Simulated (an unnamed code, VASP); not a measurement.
CdS in VASP and in the unnamed code

File POSCAR:

```
CdS
1.0
    0.0763875000      2.9100000000      2.9100000000
    2.9863875000      0.0000000000      2.9863875000
    2.9100000000      2.9100000000      0.0763875000
Cd S
1 1
Direct
    0.0000000000      0.0000000000      0.0000000000
    0.7500000000      0.7500000000      0.7500000000
```

INCAR.step1

```
SYSTEM = CdS
  PREC = Accurate
  ENCUT = 520
  ISMEAR = 0
  SIGMA = 0.05
  LREAL = .False.
  LASPH = .True.
  NELM = 80
  NBANDS = 16
  GGA = PE
  ALGO = Normal
  EDIFF = 1E-4
  LWAVE = .True.
  LCHARG = .False.
```

File INCAR.step2:

```
SYSTEM = CdS
  PREC = Accurate
  ENCUT = 520
  EDIFF = 1E-7
  ISMEAR = 0
  SIGMA = 0.05
  LREAL = .False.
  LASPH = .True.
  NELM = 80
  ALGO = Normal
  ISIF = 2
  LWAVE = .False.
  LCHARG = .False.
  METAGGA = R2SCAN
  LMIXTAU = .True.
  NBANDS = 16
  ISTART = 1
```

Contents of KPOINTS:

```
Automatic mesh
0
Gamma
  8 8 8
  0 0 0
```

Input for the unnamed code:

```yaml
crystal:
  lattice:
    - [0.0763875, 2.91, 2.91]
    - [2.9863875, 0.0, 2.9863875]
    - [2.91, 2.91, 0.0763875]
  atoms:
    - { symbol: Cd, position: [0.0, 0.0, 0.0] }
    - { symbol: S, position: [0.75, 0.75, 0.75] }
basis:
  ecutwfc: 500
kpoints:
  mp_grid: { grid: [8, 8, 8] }
hamiltonian:
  xc: r2scan
scf:
  occupations: { method: gaussian, width: 0.05 }
output:
  forces: true
  stress: true
  eigenvalues: true
```

Change from the starting cell: strain +0.0525 x Voigt [0, 0, 0, 0, 1, 0], atoms carried along.

Alike in both runs: task single point; functional r2SCAN; k mesh 8 × 8 × 8; occupations gaussian, width 0.05 eV; no spin polarisation.

```csv
,VASP,unnamed code
version,VASP 6.6.1,unnamed code
potentials or method,"VASP PAW PBE potentials, release 64 (Cd, S)","scalar-relativistic, plane waves, PAW"
plane-wave cutoff (eV),520,500
valence electrons in the cell,18,26
```

```csv
,VASP,unnamed code,unnamed code less VASP
gap on the k mesh at the Fermi level (eV),1.50,1.51,+0.005
least direct gap on the mesh (eV),1.50,1.51,+0.005
pressure (GPa),2.5,2.2,-0.35
"traceless stress, the component that is largest in VASP (GPa)",-3.11,-3.05,+0.064
rms of the force components (eV/Å),0.234,0.226,-0.0073
```

VASP's potentials were made for PBE, not for r2SCAN. Atom by atom the forces differ by 0.007 eV/Å (rms over components). VASP's potentials hold 18 valence electrons a cell and the unnamed code's 26, so a difference there can come from the potentials and not from the codes.

How long it took:

- unnamed code: 19 s of wall time on 1 thread of an Arm Neoverse V1, started by `dft run input.yaml --threads 1 --pin off --max-ram 2560MiB --backend cpu --events-out ev --progress --plain --runs-dir out`.

Each run was timed once on a host shared with other jobs, which can slow it. A run may also have computed things that aren't shown. The unnamed code was a development build.
